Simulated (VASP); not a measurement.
Here is a VASP 6.6.1 calculation.

Contents of INCAR:

```
  PREC = Accurate
  ENCUT = 600
  EDIFF = 1E-7
  ISMEAR = 0
  SIGMA = 0.15
  LREAL = False
  LASPH = True
  NELM = 120
  ALGO = Normal
  ISIF = 3
  LWAVE = False
  LCHARG = False
  GGA = PE
  IBRION = 2
  NSW = 36
  EDIFFG = -0.08
  GGA_COMPAT = False
  NELMIN = 4
```

File KPOINTS:

```
Automatic mesh
0
Gamma
  3 3 3
```

Contents of POSCAR:

```
Be3Te2S
1.0
   -2.9541604900      2.9541604900      3.3774872600
    2.9541604900     -2.9541604900      3.3774872600
    2.9541604900      2.9541604900     -3.3774872600
Be Te S
3 2 1
Direct
    0.7217543000      0.7217543000      0.0000000000
    0.2782457000      0.2782457000      0.0000000000
    0.5000000000      0.5000000000      0.0000000000
    0.7500000000      0.2500000000      0.5000000000
    0.2500000000      0.7500000000      0.5000000000
    0.0000000000      0.0000000000      0.0000000000
```

Potentials or basis: VASP PAW PBE potentials, release 64 (Be, Te, S).

Launch:

```console
$ cat potpaw_PBE.64/Be/POTCAR potpaw_PBE.64/Te/POTCAR potpaw_PBE.64/S/POTCAR > POTCAR
$ mpirun -np 1 vasp_std > vasp.out
```

(1) Predict the relaxed volume.

(2) Predict the relaxed cell.

(3) Predict the band gap on the k mesh.

(4) Predict the space group after relaxing (to 0.1 Å).

Answers

(1) 19.39 Å³/atom.

(2) a = 5.592 Å, b = 5.592 Å, c = 5.592 Å, α = 123.54°, β = 123.54°, γ = 83.97°.

(3) zero (bands 12 and 13 overlap by 1.45 eV).

(4) I4/mmm (No. 139).

Caveat: the k points lie up to 0.47 Å⁻¹ apart in the final cell, too coarse for converged energies and pressures of a metal; spin-orbit coupling is left out, which moves the levels of the heavy elements.

Time and hardware: the PBE cell relaxation behind this (6 atoms in its input) took 3.9 min on one MPI rank of Intel Xeon 8481C. The host was shared, so the time is rough.
